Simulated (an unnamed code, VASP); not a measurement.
One calculation of SnSe, two programs

```
Sn Se
1.0
    -0.09115    3.04173    2.99742
     2.99839    0.00835    2.89791
     2.98440    2.92824    0.02234
Sn Se
1 1
Cartesian
  2.8933 5.9467 3.0095
  2.9103 2.9286 2.9596
```

Alike in both runs: task single point; functional PBEsol; dispersion D3(BJ); k mesh 4 × 4 × 4; no spin polarisation.

|  | VASP | unnamed code |
| --- | --- | --- |
| version | VASP 6.6.1 | unnamed code |
| potentials or method | VASP PAW PBE potentials, release 64 (Sn_d, Se), cutoff 500 eV | plane waves, PAW |
| occupations | gaussian, width 0.01 eV | fixed |
| valence electrons in the cell | 20 | 30 |

|  | VASP | unnamed code | unnamed code less VASP |
| --- | --- | --- | --- |
| pressure (GPa) | -4.0 | -4.0 | -0.02 |
| traceless stress, the component that is largest in VASP (GPa) | -2.03 | -2.02 | +0.009 |
| rms of the force components (eV/Å) | 0.007 | 0.008 | +0.0002 |

VASP's potentials were made for PBE, not for PBEsol. Atom by atom the forces differ by 0.001 eV/Å (rms over components). VASP's potentials hold 20 valence electrons a cell and the unnamed code's 30, so a difference there can come from the potentials and not from the codes. The unnamed code's warnings: stress scf threshold loose.

The k mesh is coarse, so the values compare programs but aren't converged.
